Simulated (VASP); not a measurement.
Wanted: the native input for a VASP 6.6.1 run.

```yaml
Task: single point
Functional: PBE
Dispersion: D3(BJ)
Potentials_or_basis: VASP PAW PBE potentials, release 64 (Sn_d, O)
Cutoff: 520 eV
k_mesh: 10 × 10 × 10
Occupations: fermi-dirac, width 0.05 eV
Spin: no spin polarisation
Dipole_correction: no
Further_INCAR_settings: ALGO = Normal; EDIFF = 1e-06; NBANDS = 20
```

The structure of SnO2 lies in POSCAR:

```
SnO2
1.0
    1.6186917644      0.9345521259      4.3278673716
   -1.6186917644      0.9345521259      4.3278673716
    0.0000000000     -1.8691042519      4.3278673716
Sn O
1 2
Direct
    0.5000000000      0.5000000000      0.5000000000
    0.7568786640      0.7568786640      0.7568786640
    0.2431213360      0.2431213360      0.2431213360
```

The input as run:

INCAR

```
SYSTEM = SnO2
PREC = Accurate ; ENCUT = 520
EDIFF = 1E-6 ; ISMEAR = -1
SIGMA = 0.05 ; LREAL = .FALSE.
LASPH = .TRUE. ; NELM = 80
ALGO = Normal ; ISIF = 2
LWAVE = .FALSE. ; LCHARG = .TRUE.
GGA = PE ; IVDW = 12
LELF = .TRUE. ; LVHAR = .TRUE.
NBANDS = 20
```

KPOINTS

```
regular mesh
0
G
  10 10 10
  0 0 0
```

Potentials or basis: VASP PAW PBE potentials, release 64 (Sn_d, O).

Launch:

```sh
$ cat potpaw_PBE.64/Sn_d/POTCAR potpaw_PBE.64/O/POTCAR > POTCAR
$ mpirun -np 1 vasp_std > vasp.out
```

Results of the run:

| Property | Result |
| --- | --- |
| Pressure | 0.3 GPa |
| Largest force | 0.050 eV/Å |
| Band gap on the k mesh | 1.58 eV |
| Dispersion energy per atom | -0.199 eV |

Caveat: three body term missing; spin-orbit coupling is left out, which moves the levels of the heavy elements.

Run time: 2.1 min on 1 thread of Intel(R) Xeon(R) Platinum 8175M CPU @ 2.50GHz (Skylake/Cascade Lake), with other jobs on the host, peak memory 0.26 GiB.
